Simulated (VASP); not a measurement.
SnO2, 3 atoms in the cell. The cell holds a slab with vacuum, 3 atoms: a = 3.189 Å, b = 3.189 Å, c = 28.534 Å, α = 90.00°, β = 90.00°, γ = 120.00°. 

| Property | Result |
| --- | --- |
| Program | VASP 6.6.1 |
| Task | single point |
| Functional | PBE |
| Potentials or basis | VASP PAW PBE potentials, release 64 (Sn_d, O) |
| Cutoff | 520 eV |
| k mesh | 12 × 12 × 1 |
| Occupations | gaussian, width 0.01 eV |
| Spin | no spin polarisation |
| Dipole correction | yes |
| Further INCAR settings | ALGO = Normal; EDIFF = 1e-06; NBANDS = 20 |

Potentials or basis: VASP PAW PBE potentials, release 64 (Sn_d, O).

Command:

```console
$ cat potpaw_PBE.64/Sn_d/POTCAR potpaw_PBE.64/O/POTCAR > POTCAR
$ mpirun -np 1 vasp_std > vasp.out
```

Hardware: 1 thread of Intel Xeon 8259CL, with other jobs on the host.

**Question.** Estimate the wall time of this run.

**Answer.** It took 3.2 min on 1 thread of Intel Xeon 8259CL, on a shared host, peak memory 0.37 GiB. Counts: scf iterations 19, k points 19.
